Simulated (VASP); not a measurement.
Set up this calculation in VASP 6.6.1, as the native input.

| Property | Result |
| --- | --- |
| Task | single point |
| Functional | PBE |
| Potentials or basis | VASP PAW PBE potentials, release 64 (Sn_d) |
| Cutoff | 520 eV |
| k mesh | 6 × 6 × 6 |
| Occupations | fermi-dirac, width 0.1 eV |
| Spin | no spin polarisation |
| Dipole correction | no |
| Further INCAR settings | ALGO = Normal; EDIFF = 1e-06; NBANDS = 13 |

The structure of Sn lies in POSCAR:

```
Sn
1.0
    0.0000000000      2.4111428816      2.4111428816
    2.4111428816      0.0000000000      2.4111428816
    2.4111428816      2.4111428816      0.0000000000
Sn
1
Direct
    0.0000000000      0.0000000000      0.0000000000
```

This isn't the form of Sn at room conditions, which is tetragonal (white tin).

One way to write it, as run:

INCAR

```
SYSTEM = Sn
ALGO     = Normal         ! electronic algorithm
EDIFF    = 1E-6           ! SCF threshold, eV
ENCUT    = 520            ! plane-wave cutoff, eV
GGA      = PE             ! functional
ISIF     = 2              ! what is computed and relaxed
ISMEAR   = -1             ! smearing method
LASPH    = .TRUE.         ! aspherical terms in the spheres
LCHARG   = .TRUE.         ! write CHGCAR
LELF     = .TRUE.         ! ELF
LREAL    = .FALSE.        ! projectors in reciprocal space
LVHAR    = .TRUE.       
LWAVE    = .FALSE.        ! write WAVECAR
NBANDS   = 13             ! bands
NELM     = 100            ! most SCF steps
PREC     = Accurate       ! precision mode
SIGMA    = 0.1            ! smearing width, eV
```

KPOINTS

```
k-points
0
G
  6 6 6
  0 0 0
```

Potentials or basis: VASP PAW PBE potentials, release 64 (Sn_d).

Run with:

```sh
$ cat potpaw_PBE.64/Sn_d/POTCAR > POTCAR
$ mpirun -np 1 vasp_std > vasp.out
```

It gave:

The pressure is 0.9 GPa and the band gap on the k mesh is zero (bands 7 and 8 overlap by 9.32 eV).

Caveat: the k points lie up to 0.38 Å⁻¹ apart, too coarse for converged energies and pressures of a metal; spin-orbit coupling is left out, which moves the levels of the heavy elements.

Wall time 14 s on 1 thread of Intel(R) Xeon(R) Platinum 8375C CPU @ 2.90GHz (Ice Lake), on a shared host, peak memory 0.15 GiB.
